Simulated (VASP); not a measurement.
Wanted: the native input for a VASP 6.6.1 run.

| Quantity | Value |
| --- | --- |
| Task | single point |
| Functional | PBE |
| Potentials or basis | VASP PAW PBE potentials, release 64 (Fe, O) |
| Cutoff | 520 eV |
| k mesh | 11 × 11 × 11 |
| Occupations | fermi-dirac, width 0.05 eV |
| Spin | no spin polarisation |
| Dipole correction | no |
| Further INCAR settings | ALGO = Normal; EDIFF = 1e-07; NBANDS = 14 |

The structure of FeO lies in POSCAR:

```
FeO
1.0
    1.5176821100      0.8762341800      2.5157945800
   -1.5176821100      0.8762341800      2.5157945800
    0.0000000000     -1.7524683500      2.5157945800
Fe O
1 1
Direct
    0.0000000000      0.0000000000      0.0000000000
    0.5000000000      0.5000000000      0.5000000000
```

One way to write it, as run:

INCAR

```
PREC     = Accurate       # precision mode
ENCUT    = 520            # plane-wave cutoff, eV
EDIFF    = 1E-7           # SCF threshold, eV
ISMEAR   = -1             # smearing method
SIGMA    = 0.05           # smearing width, eV
LREAL    = F              # projectors in reciprocal space
LASPH    = T              # aspherical terms in the spheres
NELM     = 80             # most SCF steps
ALGO     = Normal         # electronic algorithm
ISIF     = 2              # what is computed and relaxed
LWAVE    = F              # write WAVECAR
LCHARG   = F              # write CHGCAR
GGA      = PE             # functional
NBANDS   = 14             # bands
```

KPOINTS

```
Automatic mesh
0
Gamma
  11 11 11
```

Potentials or basis: VASP PAW PBE potentials, release 64 (Fe, O).

Launch:

```sh
$ cat potpaw_PBE.64/Fe/POTCAR potpaw_PBE.64/O/POTCAR > POTCAR
$ mpirun -np 1 vasp_std > vasp.out
```

It gave:

The pressure is -25.7 GPa. The band gap on the k mesh is zero (band 7 reaches 5.50 eV, above the bottom of band 8 at 4.69 eV).

Caveat: the run has no spin polarisation; semilocal functionals often make such compounds metallic where correlation or magnetic order opens a gap, which also shifts bond lengths.

Run time: 26 s on 1 thread of Intel(R) Xeon(R) 6975P-C (Granite Rapids), on a shared host, peak memory 0.17 GiB.
